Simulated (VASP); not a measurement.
Set up this calculation in VASP 6.6.1, as the native input.

```yaml
Task: single point
Functional: PBE
Potentials_or_basis: VASP PAW PBE potentials, release 64 (Al, Li_sv)
Cutoff: 520 eV
k_mesh: 3 × 3 × 3
Occupations: gaussian, width 0.1 eV
Spin: no spin polarisation
Dipole_correction: no
Further_INCAR_settings: LREAL = Auto; ALGO = Normal; EDIFF = 1e-07; NBANDS = 72
```

The structure of LiAl32 (a cell with a defect) lies in POSCAR:

```
LiAl32
1.0
    8.1000000000      0.0000000000      0.0000000000
    0.0000000000      8.1000000000      0.0000000000
    0.0000000000      0.0000000000      8.1000000000
Al Li
32 1
Direct
    0.4907681481      0.0008081481      0.0022188889
    0.7493690123      0.2593490123      0.0022085185
    0.7537223457     -0.0037211111      0.2200887654
    0.0040940741      0.0033149383      0.0024960494
    0.2536714815      0.2524302469      0.0028697531
    0.4977037037      0.4964072840      0.0028737037
    0.7468419753      0.7461000000      0.0024865432
    0.2397485185      0.0016617284      0.2421465432
    0.5085155556      0.2416927160      0.2654811111
    0.7485311111      0.5105734568      0.2420127160
    0.4342961728     -0.0150544444      0.5034051852
    0.7650122222      0.3166714815      0.5033533333
    0.7535462963     -0.0035612346      0.7832081481
    0.0030375309      0.5014441975      0.0028448148
    0.2486254321      0.7471412346      0.0028546914
   -0.0023779012      0.2542462963      0.2513787654
    0.2529943210      0.4970870370      0.2496291358
    0.4957356790      0.7523679012      0.2511985185
    0.0071308642      0.0030272840      0.5026239506
    0.2437820988      0.2584535802      0.5025814815
    0.4915345679      0.5064969136      0.5025825926
    0.7468961728      0.7433802469      0.5026161728
    0.2393220988      0.0016469136      0.7635470370
    0.5082534568      0.2419497531      0.7394988889
    0.7485341975      0.5109753086      0.7636430864
   -0.0002809877      0.7504761728      0.2494627160
    0.0111556790      0.5122704938      0.5027048148
    0.2379804938      0.7391769136      0.5027048148
   -0.0017860494      0.2544771605      0.7542660494
    0.2530514815      0.4970192593      0.7558853086
    0.4954971605      0.7517501235      0.7544718519
   -0.0002554321      0.7504408642      0.7559323457
    0.7052145679      0.0457123457      0.5010987654
```

The input as run:

INCAR

```
PREC = Accurate ; ENCUT = 520
EDIFF = 1E-7 ; ISMEAR = 0
SIGMA = 0.1 ; LREAL = Auto
LASPH = True ; NELM = 100
ALGO = Normal ; ISIF = 2
LWAVE = False ; LCHARG = False
GGA = PE ; NBANDS = 72
```

KPOINTS

```
regular mesh
0
Gamma
  3 3 3
```

Potentials or basis: VASP PAW PBE potentials, release 64 (Al, Li_sv).

Command:

```console
$ cat potpaw_PBE.64/Al/POTCAR potpaw_PBE.64/Li_sv/POTCAR > POTCAR
$ mpirun -np 1 vasp_std > vasp.out
```

Results of the run:

```yaml
Largest_force: 0.214 eV/Å
Band_gap_on_the_k_mesh: zero (an odd number of electrons rules out a gap without spin polarisation)
```

Run time: 8.1 min on 1 thread of AMD EPYC 9R14 (Zen 4), with other jobs on the host, peak memory 0.62 GiB.
